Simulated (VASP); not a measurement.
# ScGa3 in VASP: a series of runs

Runs on ScGa3. Level: LDA. Tasks: single point.

All numbers are computed with VASP 6.6.1; they aren't measurements. Logs are shortened: lines on timing, memory, paths and dates and some standing lists are left out, and cuts for length are marked.

### 1 The cell of the first run

Symmetry: P4/mmm, No. 123, tetragonal system. The conventional cell has a = 4.013 Å, b = 4.013 Å, c = 4.095 Å, α = 90.00°, β = 90.00°, γ = 90.00°. Within 3.7 Å of Sc (site symmetry 4/mmm) lie 12 Ga at 2.84 to 2.87 Å. Ga (site symmetry mmm) has 8 Ga at 2.84 to 2.87 Å and 4 Sc at 2.87 Å within 3.7 Å. Within 3.7 Å of Ga (site symmetry 4/mmm) lie 4 Sc at 2.84 Å and 8 Ga at 2.87 Å.

### 2 Single point, LDA (equal xx and yy strain of -2 %)

Input file INCAR:

```
PREC = Accurate
ENCUT = 520
EDIFF = 1E-6
ISMEAR = -1
SIGMA = 0.05
LREAL = False
LASPH = True
NELM = 100
ALGO = Normal
ISIF = 2
LWAVE = False
LCHARG = False
GGA = CA
NBANDS = 33
```

Input file KPOINTS:

```
Automatic mesh
0
Gamma
  9 9 9
```

Input file POSCAR:

```
ScGa3
1.0
    4.0131000000      0.0000000000      0.0000000000
    0.0000000000      4.0131000000      0.0000000000
    0.0000000000      0.0000000000      4.0950000000
Sc Ga
1 3
Direct
    0.0000000000      0.0000000000      0.0000000000
    0.0000000000      0.5000000000      0.5000000000
    0.5000000000      0.0000000000      0.5000000000
    0.5000000000      0.5000000000      0.0000000000
```

Potentials or basis: VASP PAW LDA potentials, release 64 (Sc_sv, Ga_d).

Command:

```
> cat potpaw_LDA.64/Sc_sv/POTCAR potpaw_LDA.64/Ga_d/POTCAR > POTCAR
> mpirun -np 1 vasp_std > vasp.out
```

OUTCAR:

```text
PREC = Accurate
   ENCUT = 520
   EDIFF = 1E-6
   ISMEAR = -1
   LREAL = False
   LASPH = True
   NELM = 100
   ISIF = 2
   GGA = CA

 ion  position               nearest neighbor table
   1  0.000  0.000  0.000-   4 2.84   4 2.84   4 2.84   4 2.84   3 2.87   2 2.87   3 2.87   2 2.87
                             3 2.87   2 2.87   3 2.87   2 2.87
   2  0.000  0.500  0.500-   3 2.84   3 2.84   3 2.84   3 2.84   4 2.87   1 2.87   1 2.87   1 2.87
                             4 2.87   4 2.87   4 2.87   1 2.87
   3  0.500  0.000  0.500-   2 2.84   2 2.84   2 2.84   2 2.84   4 2.87   1 2.87   4 2.87   4 2.87
                             1 2.87   4 2.87   1 2.87   1 2.87
   4  0.500  0.500  0.000-   1 2.84   1 2.84   1 2.84   1 2.84   3 2.87   2 2.87   3 2.87   3 2.87
                             3 2.87   2 2.87   2 2.87   2 2.87

  LATTYP: Found a simple tetragonal cell.
 ALAT       =     4.0131000000
 C/A-ratio  =     1.0204081633

  Lattice vectors:

 A1 = (   4.0131000000,   0.0000000000,   0.0000000000)
 A2 = (   0.0000000000,   4.0131000000,   0.0000000000)
 A3 = (   0.0000000000,   0.0000000000,   4.0950000000)

Analysis of symmetry for initial positions (statically):
=====================================================================
 Subroutine PRICEL returns:
 Original cell was already a primitive cell.

 Routine SETGRP: Setting up the symmetry group for a
 simple tetragonal supercell.

 Subroutine GETGRP returns: Found 16 space group operations
 (whereof 16 operations were pure point group operations)
 out of a pool of 16 trial point group operations.

The static configuration has the point symmetry D_4h.

Analysis of symmetry for dynamics (positions and initial velocities):
=====================================================================
 Subroutine PRICEL returns:
 Original cell was already a primitive cell.

 Routine SETGRP: Setting up the symmetry group for a
 simple tetragonal supercell.

 Subroutine GETGRP returns: Found 16 space group operations
 (whereof 16 operations were pure point group operations)
 out of a pool of 16 trial point group operations.

The dynamic configuration has the point symmetry D_4h.

 Subroutine INISYM returns: Found 16 space group operations
 (whereof 16 operations are pure point group operations),
 and found     1 'primitive' translations

----------------------------------------------------------------------------------------

                                     Primitive cell

  volume of cell :      65.9499

  direct lattice vectors                    reciprocal lattice vectors
     4.013100000  0.000000000  0.000000000     0.249183923  0.000000000  0.000000000
     0.000000000  4.013100000  0.000000000     0.000000000  0.249183923  0.000000000
     0.000000000  0.000000000  4.095000000     0.000000000  0.000000000  0.244200244

  length of vectors
     4.013100000  4.013100000  4.095000000     0.249183923  0.249183923  0.244200244

  position of ions in fractional coordinates (direct lattice)
     0.000000000  0.000000000  0.000000000
     0.000000000  0.500000000  0.500000000
     0.500000000  0.000000000  0.500000000
     0.500000000  0.500000000  0.000000000

  ion indices of the primitive-cell ions
   primitive index   ion index
                 1           1
                 2           2
                 3           3
                 4           4

----------------------------------------------------------------------------------------

 KPOINTS: Automatic mesh

Automatic generation of k-mesh.
 Grid dimensions read from file:
 generate k-points for:    9    9    9

 Generating k-lattice:

  Cartesian coordinates                     Fractional coordinates (reciprocal lattice)
     0.027687103  0.000000000  0.000000000     0.111111111  0.000000000  0.000000000
     0.000000000  0.027687103  0.000000000     0.000000000  0.111111111  0.000000000
     0.000000000  0.000000000  0.027133360     0.000000000  0.000000000  0.111111111

  Length of vectors
     0.027687103  0.027687103  0.027133360

  Shift w.r.t. Gamma in fractional coordinates (k-lattice)
     0.000000000  0.000000000  0.000000000

 Subroutine IBZKPT returns following result:
 ===========================================

 Found     75 irreducible k-points:

 Following reciprocal coordinates:
            Coordinates               Weight
  0.000000  0.000000  0.000000      1.000000
  0.111111  0.000000  0.000000      4.000000
  0.222222  0.000000  0.000000      4.000000
  0.333333  0.000000  0.000000      4.000000
  0.444444  0.000000  0.000000      4.000000
  0.111111  0.111111  0.000000      4.000000
[... 16 lines left out ...]
  0.333333  0.111111  0.111111     16.000000
  0.444444  0.111111  0.111111     16.000000
 [... further k-points ...]
   k-points           NKPTS =     75   k-points in BZ     NKDIM =     75   number of bands    NBANDS=     33
   number of dos      NEDOS =    301   number of ions     NIONS =      4
   total plane-waves  NPLWV =  27000
   dimension x,y,z NGX =    30 NGY =   30 NGZ =   30
   dimension x,y,z NGXF=    60 NGYF=   60 NGZF=   60
   ions per type =               1   3
   NGX,Y,Z   is equivalent  to a cutoff of  12.43, 12.43, 12.18 a.u.
   NGXF,Y,Z  is equivalent  to a cutoff of  24.86, 24.86, 24.36 a.u.
 SYSTEM =  unknown system
   PREC   = accura    normal or accurate (medium, high low for compatibility)
   ISTART =      0    job   : 0-new  1-cont  2-samecut
   ICHARG =      2    charge: 1-file 2-atom 10-const
   ISPIN  =      1    spin polarized calculation?
   LNONCOLLINEAR =      F non collinear calculations
   LSORBIT =      F    spin-orbit coupling
   LASPH  =      T    aspherical Exc in radial PAW
   ENCUT  =  520.0 eV  38.22 Ry    6.18 a.u.   7.46  7.46  7.61*2*pi/ulx,y,z
   NELM   =    100;   NELMIN=  2; NELMDL= -5     # of ELM steps
   EDIFF  = 0.1E-05   stopping-criterion for ELM
   LREAL  =      F    real-space projection
   EDIFFG = 0.1E-04   stopping-criterion for IOM
   NSW    =      0    number of steps for IOM
   IBRION =     -1    ionic relax: 0-MD 1-quasi-New 2-CG
   NFREE  =      0    steps in history (QN), initial steepest desc. (CG)
   ISIF   =      2    stress and relaxation
   ISYM   =      2    0-nonsym 1-usesym 2-fastsym
   POTIM  = 0.5000    time-step for ionic-motion
   TEBEG  =    0.0;   TEEND  =   0.0 temperature during run
   PSTRESS=    0.0 pullay stress
   NELECT =      50.0000    total number of electrons
   NUPDOWN=      -1.0000    fix difference up-down
   EMIN   =  10.00;   EMAX   =-10.00  energy-range for DOS
   EFERMI =   0.00;   METHOD = LEGACY
   ISMEAR =    -1;   SIGMA  =   0.05  broadening in eV -4-tet -1-fermi 0-gaus
   EFERMI_NEDOS =   21; number of points for ismear=-14 and -15
   IALGO  =     38    algorithm
   IMIX   =      4    mixing-type and parameters
     AMIX     =   0.40;   BMIX     =  1.00
     AMIX_MAG =   1.60;   BMIX_MAG =  1.00
  volume/ion in A,a.u.               =      16.49       111.26
  Fermi-wavevector in a.u.,A,eV,Ry     =   1.492772  2.820930 30.318799  2.228369
  Thomas-Fermi vector in A             =   2.605258
   LORBIT       =      0    0 simple, 1 ext, 2 COOP (PROOUT), +10 PAW based schemes
   GGA     = CA    functional components
   LHFCALC =     F    Hartree Fock is set to
   AEXX    =    0.0000 exact exchange contribution
   IVDW    =     0    specifies the selected vdW correction
   LEPSILON=     F    determine dielectric tensor
   LRPA    =     F    only Hartree local field effects (RPA)
 non-spin polarized calculation
  energy-cutoff  :      520.00
  volume of cell :       65.95
 maximum number of plane-waves:      1801
 NGX is ok and might be reduce to    30

 number of electron      50.0000022 magnetization

 Free energy of the ion-electron system (eV)
  ---------------------------------------------------
  ext. energy  EPLUGINS =         0.00000000
  ---------------------------------------------------
  free energy    TOTEN  =       -19.81627730 eV

  energy without entropy =      -19.80430961  energy(sigma->0) =      -19.81029346

 E-fermi :   6.5925     XC(G=0): -12.0161

 val. band max:        6.5712896788   @ k =   0.1111   0.1111   0.4444
 cond. band min:       6.6108773147   @ k =   0.2222   0.1111   0.2222
 fundamental gap:      0.0395876359
 Fermi energy:         6.5925270528

 k-point     1 :       0.0000    0.0000    0.0000
  band No.  band energies     occupation
      1     -42.0268      2.00000
      2     -21.0734      2.00000
      3     -21.0566      2.00000
      4     -21.0566      2.00000
      5      -8.7226      2.00000
      6      -8.7052      2.00000
[... 25 lines left out ...]
     32      11.6196      0.00000
     33      11.6799      0.00000

 k-point     2 :       0.1111    0.0000    0.0000
  band No.  band energies     occupation
      1     -42.0266      2.00000
      2     -21.0732      2.00000
      3     -21.0618      2.00000
      4     -21.0565      2.00000
      5      -8.7105      2.00000
      6      -8.6918      2.00000
[... 25 lines left out ...]
     32      11.7867      0.00000
     33      11.8817      0.00000

 k-point     3 :       0.2222    0.0000    0.0000
  band No.  band energies     occupation
      1     -42.0260      2.00000
      2     -21.0748      2.00000
      3     -21.0727      2.00000
      4     -21.0561      2.00000
      5      -8.6771      2.00000
      6      -8.6734      2.00000
[... 25 lines left out ...]
     32      11.8937      0.00000
     33      11.9542      0.00000

 k-point     4 :       0.3333    0.0000    0.0000
  band No.  band energies     occupation
      1     -42.0254      2.00000
      2     -21.0895      2.00000
      3     -21.0721      2.00000
      4     -21.0556      2.00000
      5      -8.6612      2.00000
      6      -8.6312      2.00000
[... 673 lines left out ...]
     32      12.0460      0.00000
     33      12.1997      0.00000

 k-point    23 :       0.3333    0.1111    0.1111
  band No.  band energies     occupation
      1     -42.0250      2.00000
      2     -21.0883      2.00000
      3     -21.0756      2.00000
      4     -21.0600      2.00000
      5      -8.6485      2.00000
      6      -8.6194      2.00000
[... 25 lines left out ...]
     32      11.4397      0.00000
     33      12.4996      0.00000

 k-point    24 :       0.4444    0.1111    0.1111
  band No.  band energies     occupation
      1     -42.0246      2.00000
      2     -21.0975      2.00000
      3     -21.0752      2.00000
      4     -21.0595      2.00000
      5      -8.6365      2.00000
      6      -8.5820      2.00000
[... 25 lines left out ...]
     32      11.2135      0.00000
     33      12.2416      0.00000

 [... further k-points ...]

------------------------ aborting loop because EDIFF is reached ----------------------------------------

  FORCE on cell =-STRESS in cart. coord.  units (eV):
  Direction    XX          YY          ZZ          XY          YZ          ZX
  --------------------------------------------------------------------------------------
  -------------------------------------------------------------------------------------
  Total       -0.6369241     -0.6369241     -1.6100944      0.0000000     -0.0000000     -0.0000000
  in kB      -15.4733524    -15.4733524    -39.1154260      0.0000000     -0.0000000     -0.0000000
  external PRESSURE =     -23.3540436 kB  Pullay stress =       0.0000000 kB

 VOLUME and BASIS-vectors are now :
 -----------------------------------------------------------------------------
  energy-cutoff  :      520.00
  volume of cell :       65.95
      direct lattice vectors                 reciprocal lattice vectors
     4.013100000  0.000000000  0.000000000     0.249183923  0.000000000  0.000000000
     0.000000000  4.013100000  0.000000000     0.000000000  0.249183923  0.000000000
     0.000000000  0.000000000  4.095000000     0.000000000  0.000000000  0.244200244

 POSITION                                       TOTAL-FORCE (eV/Angst)
 -----------------------------------------------------------------------------------
      0.00000      0.00000      0.00000         0.000000      0.000000      0.000000
      0.00000      2.00655      2.04750         0.000000      0.000000      0.000000
      2.00655      0.00000      2.04750         0.000000      0.000000      0.000000
      2.00655      2.00655      0.00000         0.000000      0.000000      0.000000
 -----------------------------------------------------------------------------------
    total drift:                                0.000000      0.000000     -0.000000

  FREE ENERGIE OF THE ION-ELECTRON SYSTEM (eV)
  ---------------------------------------------------
  free  energy   TOTEN  =       -19.8162773010 eV

  energy  without entropy=      -19.8043096110  energy(sigma->0) =      -19.81029346
```

Wall time 3 min (1 thread of Intel Xeon Platinum 8375C at 2.90GHz (Ice Lake), shared host); peak memory 0.25 GiB.

What came out:

- Free energy: -19.8163 eV
- Pressure: -2.3 GPa
- Band gap on the k mesh: zero (bands 25 and 26 overlap by 3.30 eV)

Levels at points of the mesh, in eV from the Fermi level:
```tsv
k point	band 21	band 22	band 23	band 24	band 25	band 26	band 27	band 28	band 29	band 30
(0.00, 0.00, 0.00)	-3.37	-3.10	-2.20	-1.93	-1.93	1.73	1.73	1.79	3.16	3.58
```

Caveat: the cell differs from its parent crystal (equal xx and yy strain of -2 %).

### 3 Single point, LDA (equal xx and yy strain of -1 %)

Input file INCAR:

```
PREC = Accurate
ENCUT = 520
EDIFF = 1E-6
ISMEAR = -1
SIGMA = 0.05
LREAL = F
LASPH = T
NELM = 60
ALGO = Normal
ISIF = 2
LWAVE = F
LCHARG = F
GGA = CA
NBANDS = 33
```

Input file KPOINTS:

```
regular mesh
0
Gamma
  9 9 9
```

Changes to POSCAR since step 2:

```diff
@@ -2,4 +2,4 @@
 1.0
-    4.0131000000      0.0000000000      0.0000000000
-    0.0000000000      4.0131000000      0.0000000000
+    4.0540500000      0.0000000000      0.0000000000
+    0.0000000000      4.0540500000      0.0000000000
     0.0000000000      0.0000000000      4.0950000000
```

Potentials or basis: VASP PAW LDA potentials, release 64 (Sc_sv, Ga_d).

Command:

```
> cat potpaw_LDA.64/Sc_sv/POTCAR potpaw_LDA.64/Ga_d/POTCAR > POTCAR
> mpirun -np 1 vasp_std > vasp.out
```

OUTCAR:

```text
PREC = Accurate
   ENCUT = 520
   EDIFF = 1E-6
   ISMEAR = -1
   LREAL = F
   LASPH = T
   NELM = 60
   ISIF = 2
   GGA = CA

 ion  position               nearest neighbor table
   1  0.000  0.000  0.000-   4 2.87   4 2.87   4 2.87   4 2.87   3 2.88   2 2.88   3 2.88   2 2.88
                             3 2.88   2 2.88   3 2.88   2 2.88
   2  0.000  0.500  0.500-   3 2.87   3 2.87   3 2.87   3 2.87   4 2.88   1 2.88   1 2.88   1 2.88
                             4 2.88   4 2.88   4 2.88   1 2.88
   3  0.500  0.000  0.500-   2 2.87   2 2.87   2 2.87   2 2.87   4 2.88   1 2.88   4 2.88   4 2.88
[... 1070 lines left out ...]
  -------------------------------------------------------------------------------------
  Total       -1.4190811     -1.4190811     -1.9189093      0.0000000      0.0000000      0.0000000
  in kB      -33.7820254    -33.7820254    -45.6807183      0.0000000      0.0000000      0.0000000
  external PRESSURE =     -37.7482563 kB  Pullay stress =       0.0000000 kB

 VOLUME and BASIS-vectors are now :
 -----------------------------------------------------------------------------
  energy-cutoff  :      520.00
  volume of cell :       67.30
      direct lattice vectors                 reciprocal lattice vectors
     4.054050000  0.000000000  0.000000000     0.246666913  0.000000000  0.000000000
     0.000000000  4.054050000  0.000000000     0.000000000  0.246666913  0.000000000
     0.000000000  0.000000000  4.095000000     0.000000000  0.000000000  0.244200244

 POSITION                                       TOTAL-FORCE (eV/Angst)
 -----------------------------------------------------------------------------------
      0.00000      0.00000      0.00000         0.000000      0.000000      0.000000
      0.00000      2.02703      2.04750         0.000000      0.000000      0.000000
      2.02703      0.00000      2.04750         0.000000      0.000000      0.000000
      2.02703      2.02703      0.00000         0.000000      0.000000      0.000000
 -----------------------------------------------------------------------------------
    total drift:                                0.000000      0.000000     -0.000000

  FREE ENERGIE OF THE ION-ELECTRON SYSTEM (eV)
  ---------------------------------------------------
  free  energy   TOTEN  =       -19.7956201761 eV

  energy  without entropy=      -19.7850959325  energy(sigma->0) =      -19.79035805
```

OSZICAR:

```text
N       E                     dE             d eps       ncg     rms          rms(c)
DAV:   1     0.424957183154E+03    0.42496E+03   -0.23009E+04  5046   0.269E+03
DAV:   2     0.291438191292E+02   -0.39581E+03   -0.38552E+03  4974   0.619E+02
DAV:   3    -0.193749291103E+02   -0.48519E+02   -0.47371E+02  6292   0.181E+02
DAV:   4    -0.209062333680E+02   -0.15313E+01   -0.15175E+01  6881   0.355E+01
DAV:   5    -0.209387069191E+02   -0.32474E-01   -0.32461E-01  6563   0.510E+00    0.840E+00
DAV:   6    -0.198955460957E+02    0.10432E+01   -0.31101E+00  6653   0.152E+01    0.264E+00
DAV:   7    -0.198240830050E+02    0.71463E-01   -0.16490E-01  6468   0.382E+00    0.161E+00
DAV:   8    -0.197965120150E+02    0.27571E-01   -0.55036E-02  6743   0.192E+00    0.220E-01
DAV:   9    -0.197956592432E+02    0.85277E-03   -0.93657E-03  6645   0.153E+00    0.688E-02
DAV:  10    -0.197956142631E+02    0.44980E-04   -0.12237E-03  6822   0.103E+00    0.313E-02
DAV:  11    -0.197956170527E+02   -0.27896E-05   -0.23792E-04  6288   0.305E-01    0.155E-02
DAV:  12    -0.197956203886E+02   -0.33360E-05   -0.10719E-04  8835   0.112E-01    0.530E-03
DAV:  13    -0.197956205389E+02   -0.15030E-06   -0.12450E-05  6578   0.320E-02    0.282E-03
DAV:  14    -0.197956201761E+02    0.36283E-06   -0.12318E-06  3018   0.769E-02
   1 F= -.19795620E+02 E0= -.19790358E+02  d E =-.105242E-01
```

Wall time 2.9 min (1 thread of Intel Xeon Platinum 8375C at 2.90GHz (Ice Lake), shared host); peak memory 0.25 GiB.

Results:

| Quantity | Value |
| --- | --- |
| Free energy | -19.7956 eV |
| Pressure | -3.8 GPa |
| Band gap on the k mesh | zero (bands 25 and 26 overlap by 3.20 eV) |

Caveat: the cell differs from its parent crystal (equal xx and yy strain of -1 %); the cell stands under tension.

### 4 Single point, LDA (equal xx and yy strain of +1 %)

Input file INCAR:

```
SYSTEM = ScGa3
ALGO = Normal
EDIFF = 1E-6
ENCUT = 520
ISIF = 2
ISMEAR = -1
LASPH = .True.
LCHARG = .True.
LELF = .True.
LREAL = .False.
LVHAR = .True.
LWAVE = .False.
NBANDS = 33
NELM = 80
PREC = Accurate
SIGMA = 0.05
```

Input file KPOINTS:

```
k-points
0
Gamma
  9 9 9
  0 0 0
```

Changes to POSCAR since step 3:

```diff
@@ -2,4 +2,4 @@
 1.0
-    4.0540500000      0.0000000000      0.0000000000
-    0.0000000000      4.0540500000      0.0000000000
+    4.1359500000      0.0000000000      0.0000000000
+    0.0000000000      4.1359500000      0.0000000000
     0.0000000000      0.0000000000      4.0950000000
```

Command:

```
> cat potpaw_LDA.64/Sc_sv/POTCAR potpaw_LDA.64/Ga_d/POTCAR > POTCAR
> mpirun -np 1 vasp_std > vasp.out
```

It took 2.6 min on 1 thread of Intel Xeon Platinum 8375C at 2.90GHz (Ice Lake), shared host; peak memory 0.26 GiB.

Results (log left out):

```yaml
Free_energy: -19.7063 eV
Pressure: -6.5 GPa
Band_gap_on_the_k_mesh: zero (bands 25 and 26 overlap by 3.12 eV)
```

Stress tensor (GPa, compression positive):
```
-6.82  0.00  0.00
 0.00 -6.82  0.00
 0.00  0.00 -5.74
```

Levels at points of the mesh, in eV from the Fermi level:
```tsv
k point	band 23	band 24	band 25	band 26	band 27	band 28
(0.00, 0.00, 0.00)	-1.91	-1.91	-1.78	1.65	1.68	1.68
```

Caveat: the cell differs from its parent crystal (equal xx and yy strain of +1 %); the cell stands under tension.

[end of part 1 of 2]

The gap in the log of VASP goes by the Fermi energy; the results here count the filled bands.